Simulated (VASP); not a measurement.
# Fe (Fm-3m) in VASP: a series of runs

The runs below take Fe through density of states, electric field gradients, with PBE, PBEsol, r2SCAN.

Everything below comes from runs of VASP 6.6.1. Logs are shortened: lines on timing, memory, paths and dates and some standing lists are left out, and cuts for length are marked.

**1. The cell of the first run**

It takes space group Fm-3m (No. 225, cubic). The conventional cell has a = 3.656 Å, b = 3.656 Å, c = 3.656 Å, α = 90.00°, β = 90.00°, γ = 90.00°. Within 3.4 Å of Fe (site symmetry m-3m) lie 12 Fe at 2.58 Å.

**2. Density of states, PBE**

File POSCAR:

```
Fe
1.0
    0.0000000000      1.8277755852      1.8277755852
    1.8277755852      0.0000000000      1.8277755852
    1.8277755852      1.8277755852      0.0000000000
Fe
1
Direct
    0.0000000000      0.0000000000      0.0000000000
```

File INCAR.step1:

```
SYSTEM = Fe
PREC = Accurate ; ENCUT = 520
EDIFF = 1E-6 ; ISMEAR = -1
SIGMA = 0.03 ; LREAL = .FALSE.
LASPH = .TRUE. ; NELM = 100
ALGO = Normal ; ISIF = 2
LWAVE = .FALSE. ; LCHARG = .TRUE.
LMAXMIX = 4 ; GGA = PE
NBANDS = 10
```

File KPOINTS.step1:

```
Automatic mesh
0
G
  17 17 17
  0 0 0
```

File INCAR.step2:

```
SYSTEM = Fe
PREC = Accurate ; ENCUT = 520
EDIFF = 1E-6 ; ISMEAR = -5
SIGMA = 0.03 ; LREAL = .FALSE.
LASPH = .TRUE. ; NELM = 100
ALGO = Normal ; ISIF = 2
LWAVE = .FALSE. ; LCHARG = .FALSE.
LMAXMIX = 4 ; GGA = PE
LORBIT = 10 ; NEDOS = 1001
ICHARG = 11
```

File KPOINTS.step2:

```
Automatic mesh
0
G
  26 26 26
  0 0 0
```

Potentials or basis: VASP PAW PBE potentials, release 64 (Fe).

On the command line:

```console
$ cat potpaw_PBE.64/Fe/POTCAR > POTCAR
$ cp INCAR.step1 INCAR
$ cp KPOINTS.step1 KPOINTS
$ mpirun -np 1 vasp_std > vasp.out
$ cp INCAR.step2 INCAR
$ cp KPOINTS.step2 KPOINTS
$ mpirun -np 1 vasp_std > vasp.out
```

OUTCAR:

```text
SYSTEM = Fe
   PREC = Accurate
   ENCUT = 520
   EDIFF = 1E-6
   ISMEAR = -5
   LREAL = .FALSE.
   LASPH = .TRUE.
   NELM = 100
   ISIF = 2
   GGA = PE
   LORBIT = 10
   ICHARG = 11

 ion  position               nearest neighbor table
   1  0.000  0.000  0.000-

  LATTYP: Found a face centered cubic cell.
 ALAT       =     3.6555511704

  Lattice vectors:

 A1 = (   0.0000000000,   1.8277755852,   1.8277755852)
 A2 = (   1.8277755852,   0.0000000000,   1.8277755852)
 A3 = (   1.8277755852,   1.8277755852,   0.0000000000)

Analysis of symmetry for initial positions (statically):
=====================================================================
 Subroutine PRICEL returns:
 Original cell was already a primitive cell.

 Routine SETGRP: Setting up the symmetry group for a
 face centered cubic supercell.

 Subroutine GETGRP returns: Found 48 space group operations
 (whereof 48 operations were pure point group operations)
 out of a pool of 48 trial point group operations.

The static configuration has the point symmetry O_h .

Analysis of symmetry for dynamics (positions and initial velocities):
=====================================================================
 Subroutine PRICEL returns:
 Original cell was already a primitive cell.

 Routine SETGRP: Setting up the symmetry group for a
 face centered cubic supercell.

 Subroutine GETGRP returns: Found 48 space group operations
 (whereof 48 operations were pure point group operations)
 out of a pool of 48 trial point group operations.

The dynamic configuration has the point symmetry O_h .

 Subroutine INISYM returns: Found 48 space group operations
 (whereof 48 operations are pure point group operations),
 and found     1 'primitive' translations

----------------------------------------------------------------------------------------

                                     Primitive cell

  volume of cell :      12.2123

  direct lattice vectors                    reciprocal lattice vectors
     0.000000000  1.827775585  1.827775585    -0.273556559  0.273556559  0.273556559
     1.827775585  0.000000000  1.827775585     0.273556559 -0.273556559  0.273556559
     1.827775585  1.827775585  0.000000000     0.273556559  0.273556559 -0.273556559

  length of vectors
[... 84 lines left out ...]
   EDIFFG = 0.1E-04   stopping-criterion for IOM
   NSW    =      0    number of steps for IOM
   IBRION =     -1    ionic relax: 0-MD 1-quasi-New 2-CG
   NFREE  =      0    steps in history (QN), initial steepest desc. (CG)
   ISIF   =      2    stress and relaxation
   ISYM   =      2    0-nonsym 1-usesym 2-fastsym
   POTIM  = 0.5000    time-step for ionic-motion
   TEBEG  =    0.0;   TEEND  =   0.0 temperature during run
   PSTRESS=    0.0 pullay stress
   NELECT =       8.0000    total number of electrons
   NUPDOWN=      -1.0000    fix difference up-down
   EMIN   =  10.00;   EMAX   =-10.00  energy-range for DOS
   EFERMI =   0.00;   METHOD = LEGACY
   ISMEAR =    -5;   SIGMA  =   0.03  broadening in eV -4-tet -1-fermi 0-gaus
   EFERMI_NEDOS =   21; number of points for ismear=-14 and -15
   IALGO  =     38    algorithm
   IMIX   =      4    mixing-type and parameters
     AMIX     =   0.40;   BMIX     =  1.00
     AMIX_MAG =   1.60;   BMIX_MAG =  1.00
  volume/ion in A,a.u.               =      12.21        82.41
  Fermi-wavevector in a.u.,A,eV,Ry     =   1.421800  2.686813 27.504399  2.021516
  Thomas-Fermi vector in A             =   2.542572
   LORBIT       =     10    0 simple, 1 ext, 2 COOP (PROOUT), +10 PAW based schemes
   GGA     = PE    functional components
   LHFCALC =     F    Hartree Fock is set to
   AEXX    =    0.0000 exact exchange contribution
   IVDW    =     0    specifies the selected vdW correction
   LEPSILON=     F    determine dielectric tensor
   LRPA    =     F    only Hartree local field effects (RPA)
 non-spin polarized calculation
 Fermi weights with tetrahedron method with Bloechl corrections
  energy-cutoff  :      520.00
  volume of cell :       12.21
 maximum number of plane-waves:       342

 number of electron       8.0000006 magnetization

 Free energy of the ion-electron system (eV)
  ---------------------------------------------------
  ext. energy  EPLUGINS =         0.00000000
  ---------------------------------------------------
  free energy    TOTEN  =        -7.83109606 eV

  energy without entropy =       -7.83109606  energy(sigma->0) =       -7.83109606

 E-fermi :   4.9805     XC(G=0): -12.7636

 val. band max:        5.0472949277   @ k =   0.4615   0.0000   0.0000
 cond. band min:       4.9689267688   @ k =   0.2308   0.0000   0.0000
 fundamental gap:     -0.0783681589
 Fermi energy:         4.9805071032

 k-point     1 :       0.0000    0.0000    0.0000
  band No.  band energies     occupation
      1      -2.8563      2.00000
      2       3.7275      2.00000
      3       3.7275      2.00000
      4       3.7275      2.00000
      5       4.9188      2.00000
      6       4.9188      2.00000
      7      26.8182      0.00000
      8      31.0799      0.00000
[... 243 lines left out ...]
 k-point    24 :       0.3846    0.0385    0.0000
  band No.  band energies     occupation
      1       0.7335      2.00000
      2       3.7282      2.00000
      3       3.7981      2.00000
      4       3.8457      2.00000
      5       5.5150      0.00000
      6       5.5573      0.00000
      7      14.4820      0.00000
      8      25.7895      0.00000

 [... further k-points ...]

------------------------ aborting loop because EDIFF is reached ----------------------------------------

  FORCE on cell =-STRESS in cart. coord.  units (eV):
  Direction    XX          YY          ZZ          XY          YZ          ZX
  --------------------------------------------------------------------------------------
  -------------------------------------------------------------------------------------
  Total       -2.7193950     -2.7193950     -2.7193950     -0.0000000      0.0000000      0.0000000
  in kB     -356.7666568   -356.7666568   -356.7666568     -0.0000000      0.0000000      0.0000000
  external PRESSURE =    -356.7666568 kB  Pullay stress =       0.0000000 kB

 VOLUME and BASIS-vectors are now :
 -----------------------------------------------------------------------------
  energy-cutoff  :      520.00
  volume of cell :       12.21
      direct lattice vectors                 reciprocal lattice vectors
     0.000000000  1.827775585  1.827775585    -0.273556559  0.273556559  0.273556559
     1.827775585  0.000000000  1.827775585     0.273556559 -0.273556559  0.273556559
     1.827775585  1.827775585  0.000000000     0.273556559  0.273556559 -0.273556559

 POSITION                                       TOTAL-FORCE (eV/Angst)
 -----------------------------------------------------------------------------------
      0.00000      0.00000      0.00000         0.000000      0.000000      0.000000
 -----------------------------------------------------------------------------------
    total drift:                                0.000000     -0.000000      0.000000

  FREE ENERGIE OF THE ION-ELECTRON SYSTEM (eV)
  ---------------------------------------------------
  free  energy   TOTEN  =        -7.8310960610 eV

  energy  without entropy=       -7.8310960610  energy(sigma->0) =       -7.83109606

 total charge

# of ion       s       p       d       tot
------------------------------------------
    1        0.455   0.471   6.192   7.118
```

OUTCAR.step1:

```text
SYSTEM = Fe
   PREC = Accurate
   ENCUT = 520
   EDIFF = 1E-6
   ISMEAR = -1
   LREAL = .FALSE.
[... 529 lines left out ...]
 -----------------------------------------------------------------------------------
      0.00000      0.00000      0.00000        -0.000000      0.000000     -0.000000
 -----------------------------------------------------------------------------------
    total drift:                                0.000000     -0.000000      0.000000

  FREE ENERGIE OF THE ION-ELECTRON SYSTEM (eV)
  ---------------------------------------------------
  free  energy   TOTEN  =        -7.8318987433 eV

  energy  without entropy=       -7.8235410039  energy(sigma->0) =       -7.82771987
```

It took 17 s on 1 thread of Intel Xeon 6975P-C (Granite Rapids), shared host; peak memory 0.17 GiB.

What came out:

```yaml
Valence_electrons_inside_the_program's_atomic_spheres: Fe 7.12
```

Levels at points of the mesh, in eV from the Fermi level:
```tsv
k point	band 1	band 2	band 3	band 4	band 5	band 6	band 7	band 8
(0.00, 0.00, 0.00)	-7.84	-1.25	-1.25	-1.25	-0.06	-0.06	21.84	26.10
(0.50, 0.00, 0.00)	-3.92	-1.32	-1.32	0.26	0.76	0.76	6.74	20.50
(0.50, 0.50, 0.00)	-3.86	-3.24	0.73	0.97	0.97	2.87	9.91	14.43
```

Caveat: the run has no spin polarisation; tetrahedron occupations give inexact forces and stress in metals.

**3. Electric field gradients, PBEsol, collinear spin, ferromagnetic start (functional pbesol, volume scaled by 0.96)**

File INCAR:

```
PREC     = Accurate       # precision mode
ENCUT    = 520            # plane-wave cutoff, eV
EDIFF    = 1E-8           # SCF threshold, eV
ISMEAR   = -1             # smearing method
SIGMA    = 0.03           # smearing width, eV
LREAL    = False          # projectors in reciprocal space
LASPH    = True           # aspherical terms in the spheres
NELM     = 150            # most SCF steps
ALGO     = Normal         # electronic algorithm
ISIF     = 2              # what is computed and relaxed
LWAVE    = False          # write WAVECAR
LCHARG   = False          # write CHGCAR
ISPIN    = 2              # spin polarisation
MAGMOM   = 3              # initial moments
LORBIT   = 11             # projections on sites
LMAXMIX  = 4              # l up to which the mixer works
GGA      = PS             # functional
LEFG     = True         
NBANDS   = 14             # bands
```

File KPOINTS:

```
Automatic mesh
0
Gamma
  17 17 17
```

File POSCAR:

```
Fe
1.0
    0.0000000000      1.8030728870      1.8030728870
    1.8030728870      0.0000000000      1.8030728870
    1.8030728870      1.8030728870      0.0000000000
Fe
1
Direct
    0.0000000000      0.0000000000      0.0000000000
```

Potentials or basis: VASP PAW PBE potentials, release 64 (Fe).

On the command line:

```console
$ cat potpaw_PBE.64/Fe/POTCAR > POTCAR
$ mpirun -np 1 vasp_std > vasp.out
```

OUTCAR:

```text
PREC = Accurate
   ENCUT = 520
   EDIFF = 1E-8
   ISMEAR = -1
   LREAL = False
   LASPH = True
   NELM = 150
   ISIF = 2
   ISPIN = 2
   LORBIT = 11
   GGA = PS

 ion  position               nearest neighbor table
   1  0.000  0.000  0.000-

  LATTYP: Found a face centered cubic cell.
 ALAT       =     3.6061457740

  Lattice vectors:

 A1 = (   0.0000000000,   1.8030728870,   1.8030728870)
 A2 = (   1.8030728870,   0.0000000000,   1.8030728870)
 A3 = (   1.8030728870,   1.8030728870,   0.0000000000)

Analysis of symmetry for initial positions (statically):
=====================================================================
 Subroutine PRICEL returns:
 Original cell was already a primitive cell.

 Routine SETGRP: Setting up the symmetry group for a
 face centered cubic supercell.

[... 1024 lines left out ...]
      direct lattice vectors                 reciprocal lattice vectors
     0.000000000  1.803072887  1.803072887    -0.277304375  0.277304375  0.277304375
     1.803072887  0.000000000  1.803072887     0.277304375 -0.277304375  0.277304375
     1.803072887  1.803072887  0.000000000     0.277304375  0.277304375 -0.277304375

 POSITION                                       TOTAL-FORCE (eV/Angst)
 -----------------------------------------------------------------------------------
      0.00000      0.00000      0.00000        -0.000000     -0.000000      0.000000
 -----------------------------------------------------------------------------------
    total drift:                                0.000000      0.000000      0.000000

  FREE ENERGIE OF THE ION-ELECTRON SYSTEM (eV)
  ---------------------------------------------------
  free  energy   TOTEN  =        -8.7215261878 eV

  energy  without entropy=       -8.7179987907  energy(sigma->0) =       -8.71976249

 Electric field gradients (V/A^2)
---------------------------------------------------------------------
 ion       V_xx      V_yy      V_zz      V_xy      V_xz      V_yz
---------------------------------------------------------------------
   1       0.000    -0.000    -0.000    -0.001    -0.001    -0.001
---------------------------------------------------------------------

 Electric field gradients after diagonalization (V/A^2)
 (convention: |V_zz| > |V_xx| > |V_yy|)
----------------------------------------------------------------------
 ion       V_xx      V_yy      V_zz     asymmetry (V_yy - V_xx)/ V_zz
----------------------------------------------------------------------
   1       0.001     0.001    -0.002       0.000
----------------------------------------------------------------------

           NMR quadrupolar parameters

 Cq : quadrupolar parameter    Cq=e*Q*V_zz/h
 eta: asymmetry parameters     (V_yy - V_xx)/ V_zz
 Q  : nuclear electric quadrupole moment in mb (millibarn)
----------------------------------------------------------------------
 ion       Cq(MHz)       eta       Q (mb)
----------------------------------------------------------------------
   1      -0.000       0.000       1.000
----------------------------------------------------------------------

 total charge

# of ion       s       p       d       tot
------------------------------------------
    1        0.484   0.521   6.204   7.210

 magnetization (x)

# of ion       s       p       d       tot
------------------------------------------
    1       -0.019  -0.047   2.553   2.487
```

stdout:

```text
POSCAR found type information on POSCAR Fe
 POSCAR found :  1 types and       1 ions
 scaLAPACK will be used
 -----------------------------------------------------------------------------
|                                                                             |
|                                                                             |
|     You enforced a specific xc type in the INCAR file but a different       |
|     I HOPE YOU KNOW WHAT YOU ARE DOING!                                     |
|                                                                             |
 -----------------------------------------------------------------------------

 LDA part: xc-table for (Slater+PW92), standard interpolation
 POSCAR, INCAR and KPOINTS ok, starting setup
 FFT: planning ... GRIDC
 FFT: planning ... GRID_SOFT
 FFT: planning ... GRID
 WAVECAR not read
 entering main loop
ion   1
```

Run time: 3.9 min. Hardware: 1 thread of Intel Xeon 6975P-C (Granite Rapids), shared host; peak memory 0.18 GiB.

Results:

* Free energy: -8.7215 eV
* Pressure: -5.5 GPa
* Net moment: 2.50 μB per cell
* Site moments: Fe +2.49 μB
* Valence electrons inside the program's atomic spheres: Fe 7.21

Caveat: without QUAD_EFG the Cq values of the log hold for a quadrupole moment of 1 mb, not for the nuclei; the PAW data sets were made with another functional, which shifts forces and pressure a little.

(Continued in part 2 of 2.)
